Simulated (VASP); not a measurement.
A run of VASP 6.6.1 is set up as follows.

INCAR

```
SYSTEM = Al30Cu
ALGO     = Normal         ! electronic algorithm
EDIFF    = 1E-7           ! SCF threshold, eV
ENCUT    = 520            ! plane-wave cutoff, eV
GGA      = PE             ! functional
ISIF     = 2              ! what is computed and relaxed
ISMEAR   = 0              ! smearing method
IVDW     = 12             ! dispersion correction
LASPH    = .True.         ! aspherical terms in the spheres
LCHARG   = .False.        ! write CHGCAR
LREAL    = Auto         
LWAVE    = .False.        ! write WAVECAR
NBANDS   = 72             ! bands
NELM     = 100            ! most SCF steps
PREC     = Accurate       ! precision mode
SIGMA    = 0.1            ! smearing width, eV
```

Contents of KPOINTS:

```
k-points
0
Gamma
  3 3 3
  0 0 0
```

POSCAR

```
Al30Cu
1.0
    8.1000000000      0.0000000000      0.0000000000
    0.0000000000      8.1000000000      0.0000000000
    0.0000000000      0.0000000000      8.1000000000
Al Cu
30 1
Direct
    0.5006193827     -0.0033450617     -0.0037669136
    0.7511845679      0.2456346914      0.0007777778
    0.7511754321      0.0012046914      0.2452066667
    0.0006203704      0.0011534568      0.0007255556
    0.2500567901      0.2456254321      0.0007759259
    0.5006213580      0.4987519753     -0.0040107407
    0.7508624691      0.7487314815     -0.0013579012
    0.2500591358      0.0011928395      0.2452060494
    0.5006162963      0.2459414815      0.2455180247
    0.7455596296      0.4994562963      0.2508391358
    0.5006146914     -0.0035998765      0.4983298765
    0.7455381481      0.2512580247      0.4990340741
    0.7508635802     -0.0009335802      0.7483037037
    0.0006203704      0.4909054321      0.0086381481
    0.2503808642      0.7487208642     -0.0013556790
    0.2556723457      0.4994430864      0.2508382716
    0.5006170370      0.7533287654      0.2482065432
    0.0006137037      0.0090655556      0.4904791358
    0.2556848148      0.2512507407      0.4990291358
    0.5006154321      0.5022853086      0.5018624691
    0.7517611111      0.7481117284      0.5012167901
    0.2503720988     -0.0009383951      0.7483025926
    0.5006167901      0.2486229630      0.7529156790
    0.7517579012      0.5016438272      0.7476861728
    0.0006165432      0.7430656790      0.2556660494
    0.2494711111      0.7481000000      0.5012186420
    0.0006176543      0.2561007407      0.7426260494
    0.2494832099      0.5016334568      0.7476901235
    0.5006192593      0.7501533333      0.7497311111
    0.0006188889      0.7463397531      0.7459217284
    0.0006213580      0.3498896296      0.3495032099
```

Potentials or basis: VASP PAW PBE potentials, release 64 (Al, Cu).

The run is started by

```console
$ cat potpaw_PBE.64/Al/POTCAR potpaw_PBE.64/Cu/POTCAR > POTCAR
$ mpirun -np 1 vasp_std > vasp.out
```

Problem. What does it give for the dispersion energy per atom?

Solution. -0.326 eV.

Problem. Predict the largest force.

Solution. 0.228 eV/Å.

Problem. Estimate the pressure.

Solution. -4.8 GPa.

Stress tensor (GPa, compression positive):
```
-3.68  0.00  0.00
 0.00 -5.34 -0.06
 0.00 -0.06 -5.34
```

Cost: the PBE+D3(BJ) single point behind this (31 atoms in its input) needed 50 min (wall time) on one MPI rank of virtual AMD Turin. The host was shared with other jobs, which can slow a run.
